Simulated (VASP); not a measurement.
# La5N (F-43m) in VASP: a series of runs, part 2 of 2

VASP 6.6.1.

## (3) Relaxation of cell and atoms, PBE

This run uses another cell than the first one, of 32.28 Å³/atom.

Contents of INCAR:

```
SYSTEM = La5N
ALGO     = Normal         ! electronic algorithm
EDIFF    = 1E-7           ! SCF threshold, eV
EDIFFG   = -0.01          ! ionic threshold
ENCUT    = 600            ! plane-wave cutoff, eV
GGA      = PE             ! functional
IBRION   = 2              ! ionic algorithm
ISIF     = 3              ! what is computed and relaxed
ISMEAR   = 0              ! smearing method
LASPH    = .TRUE.         ! aspherical terms in the spheres
LCHARG   = .FALSE.        ! write CHGCAR
LREAL    = .FALSE.        ! projectors in reciprocal space
LWAVE    = .FALSE.        ! write WAVECAR
NELM     = 60             ! most SCF steps
NSW      = 100            ! ionic steps
PREC     = Accurate       ! precision mode
SIGMA    = 0.1            ! smearing width, eV
```

Contents of KPOINTS:

```
k-points
0
G
  8 8 8
  0 0 0
```

Contents of POSCAR:

```
La5N
1.0
    0.0000000000      4.5921753000      4.5921753000
    4.5921753000      0.0000000000      4.5921753000
    4.5921753000      4.5921753000      0.0000000000
La N
5 1
Direct
    0.7500000000      0.7500000000      0.7500000000
    0.1245179412      0.6264461764      0.1245179412
    0.1245179412      0.1245179412      0.1245179412
    0.6264461764      0.1245179412      0.1245179412
    0.1245179412      0.1245179412      0.6264461764
    0.5000000000      0.5000000000      0.5000000000
```

Potentials or basis: VASP PAW PBE potentials, release 64 (La, N).

On the command line:

```
> cat potpaw_PBE.64/La/POTCAR potpaw_PBE.64/N/POTCAR > POTCAR
> mpirun -np 1 vasp_std > vasp.out
```

OUTCAR:

```text
SYSTEM = La5N
   EDIFF = 1E-7
   EDIFFG = -0.01
   ENCUT = 600
   GGA = PE
   IBRION = 2
   ISIF = 3
   ISMEAR = 0
   LASPH = .TRUE.
   LREAL = .FALSE.
   NELM = 60
   NSW = 100
   PREC = Accurate

 ion  position               nearest neighbor table
   1  0.750  0.750  0.750-
   2  0.125  0.626  0.125-   3 3.23   4 3.23   5 3.23   4 3.26   5 3.26   3 3.26
   3  0.125  0.125  0.125-   2 3.23   4 3.23   5 3.23   4 3.26   2 3.26   5 3.26
   4  0.626  0.125  0.125-   2 3.23   3 3.23   5 3.23   2 3.26   5 3.26   3 3.26
   5  0.125  0.125  0.626-   2 3.23   3 3.23   4 3.23   2 3.26   4 3.26   3 3.26
   6  0.500  0.500  0.500-

  LATTYP: Found a face centered cubic cell.
 ALAT       =     9.1843506000

  Lattice vectors:

 A1 = (   0.0000000000,   4.5921753000,   4.5921753000)
 A2 = (   4.5921753000,   0.0000000000,   4.5921753000)
 A3 = (   4.5921753000,   4.5921753000,   0.0000000000)

Analysis of symmetry for initial positions (statically):
=====================================================================
 Subroutine PRICEL returns:
 Original cell was already a primitive cell.

 Routine SETGRP: Setting up the symmetry group for a
 face centered cubic supercell.

 Subroutine GETGRP returns: Found 24 space group operations
 (whereof 24 operations were pure point group operations)
 out of a pool of 48 trial point group operations.

The static configuration has the point symmetry T_d .

Analysis of symmetry for dynamics (positions and initial velocities):
=====================================================================
 Subroutine PRICEL returns:
 Original cell was already a primitive cell.

 Routine SETGRP: Setting up the symmetry group for a
 face centered cubic supercell.

 Subroutine GETGRP returns: Found 24 space group operations
 (whereof 24 operations were pure point group operations)
 out of a pool of 48 trial point group operations.

[... 134 lines left out ...]
   LHFCALC =     F    Hartree Fock is set to
   AEXX    =    0.0000 exact exchange contribution
   IVDW    =     0    specifies the selected vdW correction
   LEPSILON=     F    determine dielectric tensor
   LRPA    =     F    only Hartree local field effects (RPA)
 conjugate gradient relaxation of ions
 non-spin polarized calculation
 Gauss-broadening in eV      SIGMA  =   0.10
  energy-cutoff  :      600.00
  volume of cell :      193.68
 maximum number of plane-waves:      6491
 NGX is ok and might be reduce to    54

--------------------------------------- Ionic step        1  -------------------------------------------

 number of electron      60.0000000 magnetization

 Free energy of the ion-electron system (eV)
  ---------------------------------------------------
  ext. energy  EPLUGINS =         0.00000000
  ---------------------------------------------------
  free energy    TOTEN  =       -26.49219210 eV

  energy without entropy =      -26.42924332  energy(sigma->0) =      -26.46071771

------------------------ aborting loop because EDIFF is reached ----------------------------------------

  FORCE on cell =-STRESS in cart. coord.  units (eV):
  Direction    XX          YY          ZZ          XY          YZ          ZX
  --------------------------------------------------------------------------------------
  -------------------------------------------------------------------------------------
  Total       -0.1441825     -0.1441825     -0.1441825      0.0000000      0.0000000      0.0000000
  in kB       -1.1927179     -1.1927179     -1.1927179      0.0000000      0.0000000      0.0000000
  external PRESSURE =      -1.1927179 kB  Pullay stress =       0.0000000 kB
[... 147 lines left out ...]
--------------------------------------- Ionic step        5  -------------------------------------------

 number of electron      59.9999999 magnetization

 Free energy of the ion-electron system (eV)
  ---------------------------------------------------
  ext. energy  EPLUGINS =         0.00000000
  ---------------------------------------------------
  free energy    TOTEN  =       -26.49387255 eV

  energy without entropy =      -26.43157608  energy(sigma->0) =      -26.46272432

 E-fermi :   7.4173     XC(G=0):  -9.5374

 val. band max:        7.4130178002   @ k =   0.2500   0.0000   0.0000
 cond. band min:       7.4270808900   @ k =  -0.3750   0.3750   0.1250
 fundamental gap:      0.0140630898
 Fermi energy:         7.4172925072

 k-point     1 :       0.0000    0.0000    0.0000
  band No.  band energies     occupation
      1     -25.5836      2.00000
      2     -25.4168      2.00000
      3     -24.9030      2.00000
      4     -24.9030      2.00000
      5     -24.9030      2.00000
      6     -11.1895      2.00000
[... 925 lines left out ...]
     35       8.1743      0.00000
     36       8.3566      0.00000

 [... further k-points ...]

------------------------ aborting loop because EDIFF is reached ----------------------------------------

  FORCE on cell =-STRESS in cart. coord.  units (eV):
  Direction    XX          YY          ZZ          XY          YZ          ZX
  --------------------------------------------------------------------------------------
  -------------------------------------------------------------------------------------
  Total        0.0190199      0.0190199      0.0190199     -0.0000000     -0.0000000     -0.0000000
  in kB        0.1581710      0.1581710      0.1581710     -0.0000000     -0.0000000     -0.0000000
  external PRESSURE =       0.1581710 kB  Pullay stress =       0.0000000 kB
[... 21 lines left out ...]
  FREE ENERGIE OF THE ION-ELECTRON SYSTEM (eV)
  ---------------------------------------------------
  free  energy   TOTEN  =       -26.4938725548 eV

  energy  without entropy=      -26.4315760847  energy(sigma->0) =      -26.46272432

 reached required accuracy - stopping structural energy minimisation
```

Run time: 17 min. Hardware: 1 thread of Intel Xeon 6975P-C (Granite Rapids), shared host; peak memory 0.57 GiB.

What came out:

| Property | Result |
| --- | --- |
| Free energy | -26.4939 eV |
| Relaxed volume | 32.11 Å³/atom |
| Relaxed cell | a = 6.483 Å, b = 6.483 Å, c = 6.483 Å, α = 60.00°, β = 60.00°, γ = 60.00° |
| Space group after relaxing (to 0.1 Å) | F-43m (No. 216) |
| Energy gained by relaxing | 0.3 meV/atom |
| Ionic steps | 5 |
| Pressure after relaxing | 0.0 GPa |
| Largest force after relaxing | 0.004 eV/Å |
| Band gap on the k mesh | zero (bands 30 and 31 overlap by 0.34 eV) |

Forces on the atoms (eV/Å):
```
La   0.000  0.000  0.000
La   0.002 -0.002  0.002
La  -0.002 -0.002 -0.002
La  -0.002  0.002  0.002
La   0.002  0.002 -0.002
N    0.000  0.000  0.000
```

Step by step:
| step | energy change (eV) | largest force (eV/Å) | pressure (GPa) | volume (Å³) |
| --- | --- | --- | --- | --- |
| 1 | 0.0000 | 0.0537 | -0.12 | 193.68 |
| 2 | -0.0008 | 0.0425 | -0.03 | 193.01 |
| 3 | -0.0012 | 0.0284 | 0.07 | 192.19 |
| 4 | -0.0015 | 0.0167 | 0.04 | 192.42 |
| 5 | -0.0017 | 0.0039 | 0.02 | 192.66 |

Final structure:
```
CELL_PARAMETERS angstrom
0.00000 4.58410 4.58410
4.58410 0.00000 4.58410
4.58410 4.58410 0.00000
ATOMIC_POSITIONS crystal
La 0.75000 0.75000 0.75000
La 0.12380 0.62860 0.12380
La 0.12380 0.12380 0.12380
La 0.62860 0.12380 0.12380
La 0.12380 0.12380 0.62860
N 0.50000 0.50000 0.50000
```

Caveat: spin-orbit coupling is left out, which moves the levels of the heavy elements.
